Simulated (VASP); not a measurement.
# Ge32H20CO in VASP: single point with revPBE+D3(BJ)

Aim: the single point of Ge32H20CO with revPBE+D3(BJ).

Everything below comes from runs of VASP 6.6.1. Logs are shortened: lines on timing, memory, paths and dates and some standing lists are left out, and cuts for length are marked.

### 1 The cell of the first run

The cell holds a slab with vacuum, 54 atoms: a = 11.316 Å, b = 11.316 Å, c = 20.913 Å, α = 90.00°, β = 90.00°, γ = 90.00°.

### 2 Single point, revPBE+D3(BJ)

INCAR

```
SYSTEM = Ge32H20CO
PREC = Accurate
ENCUT = 520
EDIFF = 1E-6
ISMEAR = 0
SIGMA = 0.03
LREAL = Auto
LASPH = .TRUE.
NELM = 100
ALGO = Normal
ISIF = 2
LWAVE = .FALSE.
LCHARG = .FALSE.
GGA = RE
IVDW = 12
NBANDS = 272
```

KPOINTS

```
regular mesh
0
G
  1 1 1
  0 0 0
```

POSCAR

```
Ge32H20CO
1.0
    8.0016200000      8.0016200000      0.0000000000
   -8.0016200000      8.0016200000      0.0000000000
    0.0000000000      0.0000000000     20.9129000000
Ge H O C
32 20 1 1
Direct
   -0.3110513700      0.3108361000      0.3417141700
   -0.1883655200     -0.3187773700      0.3430676400
    0.0472323700     -0.0476265800      0.3610445300
    0.3184141100      0.1879546800      0.3430611200
   -0.0306010400     -0.4676948700      0.3833236400
    0.2045715100     -0.2046135400      0.3570723000
    0.4674655600      0.0303300900      0.3833297900
    0.5359704100     -0.5364105200      0.3825849700
   -0.1200746300      0.3860718100      0.3036954800
   -0.1204160200     -0.1282538500      0.2999495500
    0.1277503100      0.1202603000      0.3000877800
    0.3865520700      0.3803836100      0.3034034500
    0.1144430300     -0.3775875900      0.3035699900
    0.3773706300     -0.1144371200      0.3034431500
    0.6138873100      0.1197711000      0.3037830100
    0.6191194000     -0.3867587100      0.3035083400
   -0.0011943800      0.2513838600      0.2346504100
    0.0024862600     -0.2532632300      0.2284676200
    0.2530832800     -0.0022977500      0.2284720500
    0.5003917400      0.2489957600      0.2290228000
    0.2489271800     -0.4992641800      0.2358479700
    0.4991756900     -0.2489109500      0.2358277200
    0.7486584100      0.0010959200      0.2346516000
    0.7508965400     -0.5002206400      0.2290238900
   -0.1250000000      0.1250000000      0.1644630000
   -0.1250000000     -0.3750000000      0.1644630000
    0.1250000000     -0.1250000000      0.1644630000
    0.3750000000      0.1250000000      0.1644630000
    0.1250000000     -0.6250000000      0.1644630000
    0.3750000000     -0.3750000000      0.1644630000
    0.6250000000     -0.1250000000      0.1644630000
    0.6250000000     -0.6250000000      0.1644630000
   -0.0489780000      0.0489780000      0.1195430000
   -0.2010220000      0.2010220000      0.1195430000
   -0.0489780000     -0.4510220000      0.1195430000
   -0.2010220000     -0.2989780000      0.1195430000
    0.2010220000     -0.2010220000      0.1195430000
    0.0489780000     -0.0489780000      0.1195430000
    0.4510220000      0.0489780000      0.1195430000
    0.2989780000      0.2010220000      0.1195430000
    0.2010220000     -0.7010220000      0.1195430000
    0.0489780000     -0.5489780000      0.1195430000
    0.4510220000     -0.4510220000      0.1195430000
    0.2989780000     -0.2989780000      0.1195430000
    0.7010220000     -0.2010220000      0.1195430000
    0.5489780000     -0.0489780000      0.1195430000
    0.7010220000     -0.7010220000      0.1195430000
    0.5489780000     -0.5489780000      0.1195430000
    0.0111053500     -0.0113584600      0.4299333200
    0.4101843400     -0.2963752100      0.4288943800
    0.2990414800     -0.4088983300      0.4299100300
    0.3379713900     -0.3339694800      0.5021242300
    0.2361327800     -0.2352644000      0.4412875600
    0.3246719100     -0.3224275200      0.4504297200
```

Potentials or basis: VASP PAW PBE potentials, release 64 (Ge_d, H, O, C).

On the command line:

```bash
$ cat potpaw_PBE.64/Ge_d/POTCAR potpaw_PBE.64/H/POTCAR potpaw_PBE.64/O/POTCAR potpaw_PBE.64/C/POTCAR > POTCAR
$ mpirun -np 1 vasp_gam > vasp.out
```

OUTCAR:

```text
SYSTEM = Ge32H20CO
   PREC = Accurate
   ENCUT = 520
   EDIFF = 1E-6
   ISMEAR = 0
   LREAL = Auto
   LASPH = .TRUE.
   NELM = 100
   ISIF = 2
   GGA = RE
   IVDW = 12
 IVDW          = 12

 ion  position               nearest neighbor table
   1  0.689  0.311  0.342-  15 2.45   9 2.46   8 2.59
   2  0.812  0.681  0.343-  16 2.45  10 2.46   5 2.60
   3  0.047  0.952  0.361-  49 1.55  10 2.46  11 2.46   6 2.52
   4  0.318  0.188  0.343-  12 2.45  11 2.46   7 2.60
   5  0.969  0.532  0.383-  13 2.55   9 2.56   2 2.60
   6  0.205  0.795  0.357-  53 1.83  14 2.47  13 2.47   3 2.52
   7  0.467  0.030  0.383-  14 2.55  15 2.56   4 2.60
   8  0.536  0.464  0.383-  12 2.55  16 2.55   1 2.59
   9  0.880  0.386  0.304-   1 2.46  17 2.49  24 2.50   5 2.56
  10  0.880  0.872  0.300-   2 2.46   3 2.46  18 2.48  23 2.49
  11  0.128  0.120  0.300-   4 2.46   3 2.46  19 2.49  17 2.49
  12  0.387  0.380  0.303-   4 2.45  21 2.51  20 2.51   8 2.55
  13  0.114  0.622  0.304-  18 2.46   6 2.47  21 2.49   5 2.55
  14  0.377  0.886  0.303-  19 2.46   6 2.47  22 2.49   7 2.55
[... 16 lines left out ...]
  31  0.625  0.875  0.164-  45 1.54  46 1.54  23 2.48  22 2.49
  32  0.625  0.375  0.164-  47 1.54  48 1.54  20 2.42  24 2.42
  33  0.951  0.049  0.120-  25 1.54
  34  0.799  0.201  0.120-  25 1.54
  35  0.951  0.549  0.120-  26 1.54
  36  0.799  0.701  0.120-  26 1.54
  37  0.201  0.799  0.120-  27 1.54
  38  0.049  0.951  0.120-  27 1.54
[... 12 lines left out ...]
  51  0.299  0.591  0.430-  54 1.11
  52  0.338  0.666  0.502-  54 1.10
  53  0.236  0.765  0.441-  54 1.42   6 1.83
  54  0.325  0.678  0.450-  52 1.10  51 1.11  50 1.11  53 1.42

  LATTYP: Found a simple tetragonal cell.
 ALAT       =    11.3159995250
 C/A-ratio  =     1.8480824388

  Lattice vectors:

 A1 = (   8.0016200000,   8.0016200000,   0.0000000000)
 A2 = (  -8.0016200000,   8.0016200000,   0.0000000000)
 A3 = (   0.0000000000,   0.0000000000,  20.9129000000)

Analysis of symmetry for initial positions (statically):
=====================================================================
 Subroutine PRICEL returns:
 Original cell was already a primitive cell.

 Routine SETGRP: Setting up the symmetry group for a
 simple tetragonal supercell.

 Subroutine GETGRP returns: Found  1 space group operations
 (whereof  1 operations were pure point group operations)
 out of a pool of 16 trial point group operations.

The static configuration has the point symmetry C_1 .

Analysis of symmetry for dynamics (positions and initial velocities):
=====================================================================
 Subroutine PRICEL returns:
 Original cell was already a primitive cell.

 Routine SETGRP: Setting up the symmetry group for a
 simple tetragonal supercell.

 Subroutine GETGRP returns: Found  1 space group operations
 (whereof  1 operations were pure point group operations)
 out of a pool of 16 trial point group operations.

The dynamic configuration has the point symmetry C_1 .

 Subroutine INISYM returns: Found  1 space group operations
 (whereof  1 operations are pure point group operations),
 and found     1 'primitive' translations

----------------------------------------------------------------------------------------

                                     Primitive cell

  volume of cell :    2677.9354

  direct lattice vectors                    reciprocal lattice vectors
     8.001620000  8.001620000  0.000000000     0.062487346  0.062487346  0.000000000
    -8.001620000  8.001620000  0.000000000    -0.062487346  0.062487346  0.000000000
     0.000000000  0.000000000 20.912900000     0.000000000  0.000000000  0.047817376

  length of vectors
    11.315999525 11.315999525 20.912900000     0.088370453  0.088370453  0.047817376

  position of ions in fractional coordinates (direct lattice)
     0.688948630  0.310836100  0.341714170
     0.811634480  0.681222630  0.343067640
     0.047232370  0.952373420  0.361044530
     0.318414110  0.187954680  0.343061120
     0.969398960  0.532305130  0.383323640
     0.204571510  0.795386460  0.357072300
[... 46 lines left out ...]
     0.236132780  0.764735600  0.441287560
     0.324671910  0.677572480  0.450429720

  ion indices of the primitive-cell ions
   primitive index   ion index
                 1           1
                 2           2
                 3           3
                 4           4
                 5           5
                 6           6
[... 46 lines left out ...]
                53          53
                54          54

----------------------------------------------------------------------------------------

 KPOINTS: regular mesh

Automatic generation of k-mesh.
 Grid dimensions read from file:
 generate k-points for:    1    1    1

 Generating k-lattice:

  Cartesian coordinates                     Fractional coordinates (reciprocal lattice)
     0.062487346  0.062487346  0.000000000     1.000000000  0.000000000  0.000000000
    -0.062487346  0.062487346  0.000000000     0.000000000  1.000000000  0.000000000
     0.000000000  0.000000000  0.047817376     0.000000000  0.000000000  1.000000000

  Length of vectors
     0.088370453  0.088370453  0.047817376

  Shift w.r.t. Gamma in fractional coordinates (k-lattice)
     0.000000000  0.000000000  0.000000000

 Subroutine IBZKPT returns following result:
 ===========================================

 Found      1 irreducible k-points:

 Following reciprocal coordinates:
            Coordinates               Weight
  0.000000  0.000000  0.000000      1.000000
   k-points           NKPTS =      1   k-points in BZ     NKDIM =      1   number of bands    NBANDS=    272
   number of dos      NEDOS =    301   number of ions     NIONS =     54
   total plane-waves  NPLWV = ******
   dimension x,y,z NGX =    84 NGY =   84 NGZ =  160
   dimension x,y,z NGXF=   168 NGYF=  168 NGZF=  320
   ions per type =              32  20   1   1
   NGX,Y,Z   is equivalent  to a cutoff of  12.34, 12.34, 12.72 a.u.
   NGXF,Y,Z  is equivalent  to a cutoff of  24.68, 24.68, 25.44 a.u.
 SYSTEM =  Ge32H20CO
   PREC   = accura    normal or accurate (medium, high low for compatibility)
   ISTART =      0    job   : 0-new  1-cont  2-samecut
   ICHARG =      2    charge: 1-file 2-atom 10-const
   ISPIN  =      1    spin polarized calculation?
   LNONCOLLINEAR =      F non collinear calculations
   LSORBIT =      F    spin-orbit coupling
   LASPH  =      T    aspherical Exc in radial PAW
   ENCUT  =  520.0 eV  38.22 Ry    6.18 a.u.  21.04 21.04 38.88*2*pi/ulx,y,z
   NELM   =    100;   NELMIN=  2; NELMDL= -5     # of ELM steps
   EDIFF  = 0.1E-05   stopping-criterion for ELM
   LREAL  =      T    real-space projection
   EDIFFG = 0.1E-04   stopping-criterion for IOM
   NSW    =      0    number of steps for IOM
   IBRION =     -1    ionic relax: 0-MD 1-quasi-New 2-CG
   NFREE  =      0    steps in history (QN), initial steepest desc. (CG)
   ISIF   =      2    stress and relaxation
   ISYM   =      2    0-nonsym 1-usesym 2-fastsym
   POTIM  = 0.5000    time-step for ionic-motion
   TEBEG  =    0.0;   TEEND  =   0.0 temperature during run
   PSTRESS=    0.0 pullay stress
   NELECT =     478.0000    total number of electrons
   NUPDOWN=      -1.0000    fix difference up-down
   EMIN   =  10.00;   EMAX   =-10.00  energy-range for DOS
   EFERMI =   0.00;   METHOD = LEGACY
   ISMEAR =     0;   SIGMA  =   0.03  broadening in eV -4-tet -1-fermi 0-gaus
   EFERMI_NEDOS =   21; number of points for ismear=-14 and -15
   IALGO  =     38    algorithm
   IMIX   =      4    mixing-type and parameters
     AMIX     =   0.40;   BMIX     =  1.00
     AMIX_MAG =   1.60;   BMIX_MAG =  1.00
  volume/ion in A,a.u.               =      49.59       334.66
  Fermi-wavevector in a.u.,A,eV,Ry     =   0.921759  1.741872 11.560052  0.849640
  Thomas-Fermi vector in A             =   2.047211
   LORBIT       =      0    0 simple, 1 ext, 2 COOP (PROOUT), +10 PAW based schemes
   GGA     = RE    functional components
   LHFCALC =     F    Hartree Fock is set to
   AEXX    =    0.0000 exact exchange contribution
   IVDW    =    12    specifies the selected vdW correction
   LEPSILON=     F    determine dielectric tensor
   LRPA    =     F    only Hartree local field effects (RPA)
 non-spin polarized calculation
 Gauss-broadening in eV      SIGMA  =   0.03
  energy-cutoff  :      520.00
  volume of cell :     2677.94
 maximum number of plane-waves:     35941
   NGX = 43   NGY = 43   NGZ = 77

 number of electron     477.9999710 magnetization

 Free energy of the ion-electron system (eV)
  ---------------------------------------------------
  ext. energy  EPLUGINS =         0.00000000
  ---------------------------------------------------
  free energy    TOTEN  =      -208.19151694 eV

  energy without entropy =     -208.19151694  energy(sigma->0) =     -208.19151694

 E-fermi :  -1.9462     XC(G=0):  -3.6871

 val. band max:       -2.0947740605   @ k =   0.0000   0.0000   0.0000
 cond. band min:      -1.5790346252   @ k =   0.0000   0.0000   0.0000
 fundamental gap:      0.5157394353
 Fermi energy:        -1.9461990975

 k-point     1 :       0.0000    0.0000    0.0000
  band No.  band energies     occupation
      1     -26.6967      2.00000
      2     -26.6960      2.00000
      3     -26.6685      2.00000
      4     -26.6359      2.00000
      5     -26.6352      2.00000
      6     -26.6138      2.00000
[... 243 lines left out ...]
    250       0.4937      0.00000
    251       0.5174      0.00000
 [bands above 251 left out]

------------------------ aborting loop because EDIFF is reached ----------------------------------------

 Edisp (eV)  -14.21472

 E8    (eV) :    -9.9931

  FORCE on cell =-STRESS in cart. coord.  units (eV):
  Direction    XX          YY          ZZ          XY          YZ          ZX
  --------------------------------------------------------------------------------------
  -------------------------------------------------------------------------------------
  Total      13.31929     6.33412     0.56164     0.02208     0.00026     0.13550
  in kB       7.96878     3.78963     0.33602     0.01321     0.00016     0.08107
  external pressure =        4.03 kB  Pullay stress =        0.00 kB

 VOLUME and BASIS-vectors are now :
 -----------------------------------------------------------------------------
  energy-cutoff  :      520.00
  volume of cell :     2677.94
      direct lattice vectors                 reciprocal lattice vectors
     8.001620000  8.001620000  0.000000000     0.062487346  0.062487346  0.000000000
    -8.001620000  8.001620000  0.000000000    -0.062487346  0.062487346  0.000000000
     0.000000000  0.000000000 20.912900000     0.000000000  0.000000000  0.047817376

 POSITION                                       TOTAL-FORCE (eV/Angst)
 -----------------------------------------------------------------------------------
      3.02551      7.99990      7.14623         0.093399      0.000440      0.053221
      1.04351     11.94528      7.17454        -0.098724      0.007448      0.063800
     -7.24259      7.99847      7.55049        -0.017934     -0.000836      0.033739
      1.04389      4.05177      7.17440        -0.099383     -0.005816      0.064051
      3.49746     12.01607      8.01641         0.081457      0.007862      0.091713
     -4.72748      8.00128      7.46742        -0.017913      0.000588     -0.092274
[... 46 lines left out ...]
     -4.22968      8.00857      9.22860        -0.309361     -0.004944      0.048647
     -2.82378      8.01958      9.41979         0.317335      0.005851      0.043703
 -----------------------------------------------------------------------------------
    total drift:                               -0.006738      0.001012      0.009859

  FREE ENERGIE OF THE ION-ELECTRON SYSTEM (eV)
  ---------------------------------------------------
  free  energy   TOTEN  =      -222.4062363323 eV

  energy  without entropy=     -222.4062363323  energy(sigma->0) =     -222.40623633
```

Run time: 32 min. Hardware: 1 thread of AMD EPYC 7R13 (Zen 3), shared host; peak memory 1.9 GiB.

Results:

| Quantity | Value |
| --- | --- |
| Free energy | -222.4062 eV |
| Largest force | 0.617 eV/Å |
| Dispersion energy per atom | -0.263 eV |

Forces in eV/Å, atoms in the order of the input:
```
Ge   0.093  0.000  0.053
Ge  -0.099  0.007  0.064
Ge  -0.018 -0.001  0.034
Ge  -0.099 -0.006  0.064
Ge   0.081  0.008  0.092
Ge  -0.018  0.001 -0.092
Ge   0.082 -0.008  0.091
Ge  -0.064  0.000  0.089
Ge   0.042  0.001 -0.038
Ge  -0.039  0.019 -0.015
Ge  -0.035 -0.017 -0.018
Ge  -0.044  0.007 -0.034
Ge   0.025  0.027 -0.032
Ge   0.026 -0.027 -0.029
Ge   0.042 -0.001 -0.040
Ge  -0.045 -0.009 -0.035
Ge  -0.002  0.001  0.005
Ge   0.017  0.018 -0.030
Ge   0.016 -0.017 -0.029
Ge   0.000  0.001 -0.062
Ge  -0.002 -0.001  0.010
Ge  -0.003  0.002  0.011
Ge  -0.002 -0.002  0.006
Ge   0.000 -0.004 -0.062
Ge  -0.117 -0.002  0.455
Ge   0.052  0.040 -0.614
Ge  -0.039  0.001 -0.503
Ge   0.052 -0.033 -0.613
Ge   0.129  0.083  0.466
Ge  -0.137 -0.003  0.577
Ge   0.130 -0.084  0.464
Ge  -0.139  0.002 -0.484
H    0.006  0.000  0.035
H    0.102 -0.001  0.036
H   -0.105 -0.042 -0.032
H    0.129 -0.021  0.004
H   -0.118  0.003 -0.016
H    0.071 -0.002 -0.031
H   -0.105  0.038 -0.032
H    0.129  0.024  0.003
H   -0.102 -0.009  0.035
H    0.034  0.008  0.037
H    0.004  0.000  0.020
H    0.105 -0.001  0.028
H   -0.102  0.008  0.035
H    0.034 -0.009  0.037
H   -0.086  0.002  0.018
H    0.074 -0.001 -0.022
H    0.003 -0.001 -0.008
H    0.010  0.009 -0.009
H    0.010 -0.009 -0.011
H    0.013  0.001  0.030
O   -0.309 -0.005  0.049
C    0.317  0.006  0.044
```

Caveat: the k points lie up to 0.56 Å⁻¹ apart; there is no dipole correction, which matters where the two faces differ; the PAW data sets were made with another functional, which shifts forces and pressure a little.
